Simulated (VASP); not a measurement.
# PC (Pmmn) in VASP: single point with PBE

Aim: the single point of PC with PBE.

All numbers are computed with VASP 6.6.1; they aren't measurements. Logs are shortened: lines on timing, memory, paths and dates and some standing lists are left out, and cuts for length are marked.

## (1) The cell of the first run

Symmetry: Pmmn, No. 59, orthorhombic system. Conventional cell: a = 2.955 Å, b = 4.044 Å, c = 5.569 Å, α = 90.00°, β = 90.00°, γ = 90.00°. P (site symmetry mm2) has 4 C at 1.83 to 2.05 Å within 2.4 Å. Within 2.4 Å of C (site symmetry mm2) lie 4 P at 1.83 to 2.05 Å.

The cell was generated, and may not be a known phase.

## (2) Single point, PBE

The input, INCAR:

```
SYSTEM = PC
PREC = Accurate
ENCUT = 600
EDIFF = 1E-6
ISMEAR = 0
SIGMA = 0.2
LREAL = .FALSE.
LASPH = .TRUE.
NELM = 120
ALGO = Normal
ISIF = 2
LWAVE = .FALSE.
LCHARG = .FALSE.
GGA = PE
NBANDS = 17
GGA_COMPAT = .FALSE.
```

The input, KPOINTS:

```
regular mesh
0
G
  7 6 3
  0 0 0
```

The input, POSCAR:

```
PC
1.0
    2.9551294837      0.0000000000      0.0000000000
    0.0000000000      4.0443986971      0.0000000000
    0.0000000000      0.0000000000      5.5690569877
P C
2 2
Direct
    0.0000000000      0.5000000000      0.3728015513
    0.5000000000      0.0000000000      0.6271984487
    0.0000000000      0.0000000000      0.4321644688
    0.5000000000      0.5000000000      0.5678355312
```

Potentials or basis: VASP PAW PBE potentials, release 64 (P, C).

Command:

```
cat potpaw_PBE.64/P/POTCAR potpaw_PBE.64/C/POTCAR > POTCAR
mpirun -np 1 vasp_std > vasp.out
```

OUTCAR:

```text
SYSTEM = PC
   PREC = Accurate
   ENCUT = 600
   EDIFF = 1E-6
   ISMEAR = 0
   LREAL = .FALSE.
   LASPH = .TRUE.
   NELM = 120
   ISIF = 2
   GGA = PE

 ion  position               nearest neighbor table
   1  0.000  0.500  0.373-   4 1.83   4 1.83   3 2.05   3 2.05   2 2.88   2 2.88   2 2.88   2 2.88

   2  0.500  0.000  0.627-   3 1.83   3 1.83   4 2.05   4 2.05   1 2.88   1 2.88   1 2.88   1 2.88

   3  0.000  0.000  0.432-   2 1.83   2 1.83   1 2.05   1 2.05
   4  0.500  0.500  0.568-   1 1.83   1 1.83   2 2.05   2 2.05

  LATTYP: Found a simple orthorhombic cell.
 ALAT       =     2.9551294837
 B/A-ratio  =     1.3686028715
 C/A-ratio  =     1.8845390763

  Lattice vectors:

 A1 = (   2.9551294837,   0.0000000000,   0.0000000000)
 A2 = (   0.0000000000,   4.0443986971,   0.0000000000)
 A3 = (   0.0000000000,   0.0000000000,   5.5690569877)

Analysis of symmetry for initial positions (statically):
=====================================================================
 Subroutine PRICEL returns:
 Original cell was already a primitive cell.

 Routine SETGRP: Setting up the symmetry group for a
 simple orthorhombic supercell.

 Subroutine GETGRP returns: Found  8 space group operations
 (whereof  4 operations were pure point group operations)
 out of a pool of  8 trial point group operations.

The static configuration has the point symmetry C_2v.
 The point group associated with its full space group is D_2h.

Analysis of symmetry for dynamics (positions and initial velocities):
=====================================================================
 Subroutine PRICEL returns:
 Original cell was already a primitive cell.

 Routine SETGRP: Setting up the symmetry group for a
 simple orthorhombic supercell.

 Subroutine GETGRP returns: Found  8 space group operations
 (whereof  4 operations were pure point group operations)
 out of a pool of  8 trial point group operations.

The dynamic configuration has the point symmetry C_2v.
 The point group associated with its full space group is D_2h.

 Subroutine INISYM returns: Found  8 space group operations
 (whereof  4 operations are pure point group operations),
 and found     1 'primitive' translations

----------------------------------------------------------------------------------------

                                     Primitive cell

  volume of cell :      66.5598

  direct lattice vectors                    reciprocal lattice vectors
     2.955129484  0.000000000  0.000000000     0.338394648  0.000000000  0.000000000
     0.000000000  4.044398697  0.000000000     0.000000000  0.247255544  0.000000000
     0.000000000  0.000000000  5.569056988     0.000000000  0.000000000  0.179563614

  length of vectors
     2.955129484  4.044398697  5.569056988     0.338394648  0.247255544  0.179563614

  position of ions in fractional coordinates (direct lattice)
     0.000000000  0.500000000  0.372801551
     0.500000000  0.000000000  0.627198449
     0.000000000  0.000000000  0.432164469
     0.500000000  0.500000000  0.567835531

  ion indices of the primitive-cell ions
   primitive index   ion index
                 1           1
                 2           2
                 3           3
                 4           4

----------------------------------------------------------------------------------------

 KPOINTS: regular mesh

Automatic generation of k-mesh.
 Grid dimensions read from file:
 generate k-points for:    7    6    3

 Generating k-lattice:

  Cartesian coordinates                     Fractional coordinates (reciprocal lattice)
     0.048342093  0.000000000  0.000000000     0.142857143  0.000000000  0.000000000
     0.000000000  0.041209257  0.000000000     0.000000000  0.166666667  0.000000000
     0.000000000  0.000000000  0.059854538     0.000000000  0.000000000  0.333333333

  Length of vectors
     0.048342093  0.041209257  0.059854538

  Shift w.r.t. Gamma in fractional coordinates (k-lattice)
     0.000000000  0.000000000  0.000000000

 Subroutine IBZKPT returns following result:
 ===========================================

 Found     32 irreducible k-points:

 Following reciprocal coordinates:
            Coordinates               Weight
  0.000000  0.000000  0.000000      1.000000
  0.142857  0.000000  0.000000      2.000000
  0.285714  0.000000  0.000000      2.000000
  0.428571  0.000000  0.000000      2.000000
  0.000000  0.166667  0.000000      2.000000
  0.142857  0.166667  0.000000      4.000000
[... 16 lines left out ...]
  0.285714  0.166667  0.333333      8.000000
  0.428571  0.166667  0.333333      8.000000
 [... further k-points ...]
   k-points           NKPTS =     32   k-points in BZ     NKDIM =     32   number of bands    NBANDS=     17
   number of dos      NEDOS =    301   number of ions     NIONS =      4
   total plane-waves  NPLWV =  36864
   dimension x,y,z NGX =    24 NGY =   32 NGZ =   48
   dimension x,y,z NGXF=    48 NGYF=   64 NGZF=   96
   ions per type =               2   2
   NGX,Y,Z   is equivalent  to a cutoff of  13.50, 13.15, 14.33 a.u.
   NGXF,Y,Z  is equivalent  to a cutoff of  27.00, 26.31, 28.66 a.u.
 SYSTEM =  PC
   PREC   = accura    normal or accurate (medium, high low for compatibility)
   ISTART =      0    job   : 0-new  1-cont  2-samecut
   ICHARG =      2    charge: 1-file 2-atom 10-const
   ISPIN  =      1    spin polarized calculation?
   LNONCOLLINEAR =      F non collinear calculations
   LSORBIT =      F    spin-orbit coupling
   LASPH  =      T    aspherical Exc in radial PAW
   ENCUT  =  600.0 eV  44.10 Ry    6.64 a.u.   5.90  8.08 11.12*2*pi/ulx,y,z
   NELM   =    120;   NELMIN=  2; NELMDL= -5     # of ELM steps
   EDIFF  = 0.1E-05   stopping-criterion for ELM
   LREAL  =      F    real-space projection
   EDIFFG = 0.1E-04   stopping-criterion for IOM
   NSW    =      0    number of steps for IOM
   IBRION =     -1    ionic relax: 0-MD 1-quasi-New 2-CG
   NFREE  =      0    steps in history (QN), initial steepest desc. (CG)
   ISIF   =      2    stress and relaxation
   ISYM   =      2    0-nonsym 1-usesym 2-fastsym
   POTIM  = 0.5000    time-step for ionic-motion
   TEBEG  =    0.0;   TEEND  =   0.0 temperature during run
   PSTRESS=    0.0 pullay stress
   NELECT =      18.0000    total number of electrons
   NUPDOWN=      -1.0000    fix difference up-down
   EMIN   =  10.00;   EMAX   =-10.00  energy-range for DOS
   EFERMI =   0.00;   METHOD = LEGACY
   ISMEAR =     0;   SIGMA  =   0.20  broadening in eV -4-tet -1-fermi 0-gaus
   EFERMI_NEDOS =   21; number of points for ismear=-14 and -15
   IALGO  =     38    algorithm
   IMIX   =      4    mixing-type and parameters
     AMIX     =   0.40;   BMIX     =  1.00
     AMIX_MAG =   1.60;   BMIX_MAG =  1.00
  volume/ion in A,a.u.               =      16.64       112.29
  Fermi-wavevector in a.u.,A,eV,Ry     =   1.058672  2.000601 15.249238  1.120787
  Thomas-Fermi vector in A             =   2.193990
   LORBIT       =      0    0 simple, 1 ext, 2 COOP (PROOUT), +10 PAW based schemes
   GGA     = PE    functional components
   LHFCALC =     F    Hartree Fock is set to
   AEXX    =    0.0000 exact exchange contribution
   IVDW    =     0    specifies the selected vdW correction
   LEPSILON=     F    determine dielectric tensor
   LRPA    =     F    only Hartree local field effects (RPA)
 non-spin polarized calculation
 Gauss-broadening in eV      SIGMA  =   0.20
  energy-cutoff  :      600.00
  volume of cell :       66.56
 maximum number of plane-waves:      2240
 NGX is ok and might be reduce to    24

 number of electron      18.0000001 magnetization

 Free energy of the ion-electron system (eV)
  ---------------------------------------------------
  ext. energy  EPLUGINS =         0.00000000
  ---------------------------------------------------
  free energy    TOTEN  =       -24.78425538 eV

  energy without entropy =      -24.73726169  energy(sigma->0) =      -24.76075854

 E-fermi :   3.8394     XC(G=0):  -8.6699

 val. band max:        3.8221234851   @ k =   0.1429   0.3333   0.0000
 cond. band min:       3.8694852040   @ k =   0.2857   0.3333   0.3333
 fundamental gap:      0.0473617189
 Fermi energy:         3.8393657044

 k-point     1 :       0.0000    0.0000    0.0000
  band No.  band energies     occupation
      1     -14.0523      2.00000
      2      -7.5074      2.00000
      3      -5.2870      2.00000
      4      -5.2562      2.00000
      5      -1.4270      2.00000
      6      -0.0324      2.00000
[... 9 lines left out ...]
     16      11.6002      0.00000
     17      12.6158      0.00000

 k-point     2 :       0.1429    0.0000    0.0000
  band No.  band energies     occupation
      1     -13.7529      2.00000
      2      -7.2297      2.00000
      3      -5.4879      2.00000
      4      -4.9752      2.00000
      5      -2.6658      2.00000
      6       0.0766      2.00000
[... 9 lines left out ...]
     16      11.5292      0.00000
     17      12.8463      0.00000

 k-point     3 :       0.2857    0.0000    0.0000
  band No.  band energies     occupation
      1     -12.8609      2.00000
      2      -7.1974      2.00000
      3      -6.2790      2.00000
      4      -4.1484      2.00000
      5      -3.0478      2.00000
      6      -0.9878      2.00000
[... 9 lines left out ...]
     16      12.5497      0.00000
     17      13.6704      0.00000

 k-point     4 :       0.4286    0.0000    0.0000
  band No.  band energies     occupation
      1     -11.3994      2.00000
      2      -9.4292      2.00000
      3      -4.9514      2.00000
      4      -3.1116      2.00000
      5      -2.8365      2.00000
      6      -2.0457      2.00000
[... 9 lines left out ...]
     16      12.9844      0.00000
     17      14.5165      0.00000
[... 343 lines left out ...]
      1     -13.5299      2.00000
      2      -8.5830      2.00000
      3      -5.4128      2.00000
      4      -3.5116      2.00000
      5      -2.2457      2.00000
      6      -0.6923      2.00000
[... 9 lines left out ...]
     16      12.4341      0.00000
     17      12.9019      0.00000

 k-point    23 :       0.2857    0.1667    0.3333
  band No.  band energies     occupation
      1     -12.6396      2.00000
      2      -7.8004      2.00000
      3      -6.8034      2.00000
      4      -3.4574      2.00000
      5      -2.2197      2.00000
      6      -2.0104      2.00000
[... 9 lines left out ...]
     16      12.3021      0.00000
     17      13.2763      0.00000

 k-point    24 :       0.4286    0.1667    0.3333
  band No.  band energies     occupation
      1     -11.1818      2.00000
      2      -9.2244      2.00000
      3      -6.2605      2.00000
      4      -4.3965      2.00000
      5      -2.3151      2.00000
      6      -0.9176      2.00000
[... 9 lines left out ...]
     16      11.8624      0.00000
     17      13.1265      0.00000

 [... further k-points ...]

------------------------ aborting loop because EDIFF is reached ----------------------------------------

  FORCE on cell =-STRESS in cart. coord.  units (eV):
  Direction    XX          YY          ZZ          XY          YZ          ZX
  --------------------------------------------------------------------------------------
  -------------------------------------------------------------------------------------
  Total       -0.0643653      0.1436199     -0.1796287      0.0000000      0.0000000      0.0000000
  in kB       -1.5493523      3.4571090     -4.3238845      0.0000000      0.0000000      0.0000000
  external PRESSURE =      -0.8053759 kB  Pullay stress =       0.0000000 kB

 VOLUME and BASIS-vectors are now :
 -----------------------------------------------------------------------------
  energy-cutoff  :      600.00
  volume of cell :       66.56
      direct lattice vectors                 reciprocal lattice vectors
     2.955129484  0.000000000  0.000000000     0.338394648  0.000000000  0.000000000
     0.000000000  4.044398697  0.000000000     0.000000000  0.247255544  0.000000000
     0.000000000  0.000000000  5.569056988     0.000000000  0.000000000  0.179563614

 POSITION                                       TOTAL-FORCE (eV/Angst)
 -----------------------------------------------------------------------------------
      0.00000      2.02220      2.07615         0.000000      0.000000      0.015783
      1.47756      0.00000      3.49290         0.000000      0.000000     -0.015783
      0.00000      0.00000      2.40675         0.000000      0.000000      0.021198
      1.47756      2.02220      3.16231         0.000000      0.000000     -0.021198
 -----------------------------------------------------------------------------------
    total drift:                                0.000000     -0.000000      0.000000

  FREE ENERGIE OF THE ION-ELECTRON SYSTEM (eV)
  ---------------------------------------------------
  free  energy   TOTEN  =       -24.7842553838 eV

  energy  without entropy=      -24.7372616913  energy(sigma->0) =      -24.76075854
```

Wall time 40 s (1 thread of Intel Xeon 8481C, shared host); peak memory 0.19 GiB.

Results:

```yaml
Free_energy: -24.7843 eV
Pressure: -0.1 GPa
Largest_force: 0.021 eV/Å
Band_gap_on_the_k_mesh: zero (bands 9 and 10 overlap by 1.69 eV)
```

Forces on the atoms (eV/Å):
```
P    0.000  0.000  0.016
P    0.000  0.000 -0.016
C    0.000  0.000  0.021
C    0.000  0.000 -0.021
```

Caveat: the k points lie up to 0.38 Å⁻¹ apart, too coarse for converged energies and pressures of a metal; this functional lacks dispersion, which binds layers or chains, so the pressure and a relaxed spacing across them are unreliable.

The gap in the log of VASP goes by the Fermi energy; the results here count the filled bands.